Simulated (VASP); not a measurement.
A run of VASP 6.6.1 is set up as follows.

POSCAR

```
C
1.0
    1.8025087638     -4.3694582406      0.0000000000
    1.8025087638      4.3694582406      0.0000000000
    0.0000000000      0.0000000000      2.5047085935
C
8
Direct
    0.6481731446      0.9813388589      0.0000000000
    0.3518268554      0.0186611411      0.0000000000
    0.0186611411      0.3518268554      0.0000000000
    0.9813388589      0.6481731446      0.0000000000
    0.4047354045      0.2263276525      0.5000000000
    0.5952645955      0.7736723475      0.5000000000
    0.7736723475      0.5952645955      0.5000000000
    0.2263276525      0.4047354045      0.5000000000
```

File INCAR.step1:

```
SYSTEM = C
ALGO = Normal
EDIFF = 1E-4
ENCUT = 520
GGA = PE
ISMEAR = 0
LASPH = .True.
LCHARG = .False.
LREAL = .False.
LWAVE = .True.
NBANDS = 26
NELM = 80
PREC = Accurate
SIGMA = 0.05
```

INCAR.step2

```
SYSTEM = C
ALGO = Normal
EDIFF = 1E-6
ENCUT = 520
ISIF = 2
ISMEAR = 0
ISTART = 1
LASPH = .True.
LCHARG = .False.
LMIXTAU = .True.
LREAL = .False.
LWAVE = .False.
METAGGA = R2SCAN
NBANDS = 26
NELM = 80
PREC = Accurate
SIGMA = 0.05
```

File KPOINTS:

```
k-points
0
Gamma
  6 6 10
  0 0 0
```

Potentials or basis: VASP PAW PBE potentials, release 64 (C).

Run with:

```sh
$ cat potpaw_PBE.64/C/POTCAR > POTCAR
$ cp INCAR.step1 INCAR
$ mpirun -np 1 vasp_std > vasp.out
$ cp INCAR.step2 INCAR
$ mpirun -np 1 vasp_std > vasp.out
```

Task: What does it give for the pressure?

Result: 117.8 GPa.

Task: What does it give for the largest force?

Result: 5.649 eV/Å.

Task: What does it give for the band gap on the k mesh?

Result: 1.25 eV (least direct gap 2.44 eV).

Forces in eV/Å, atoms in the order of the input:
```
C   -3.462  0.538  0.000
C    3.462 -0.538  0.000
C    3.462  0.538  0.000
C   -3.462 -0.538  0.000
C   -5.626  0.506  0.000
C    5.626 -0.506  0.000
C    5.626  0.506  0.000
C   -5.626 -0.506  0.000
```

Caveat: the cell differs from its parent crystal (strain -0.1500 x Voigt [1, 0, 0, 0, 0, 0]); the stress differs along the axes, from 6 to 337 GPa; the PAW data sets were made with another functional, which shifts forces and pressure a little. A k mesh can miss the band edges.

The r2SCAN single point behind this (8 atoms in its input) took 2.3 min (wall time) on one MPI rank of Intel Xeon Platinum 8488C (Sapphire Rapids). The host was shared with other jobs, which can slow a run.
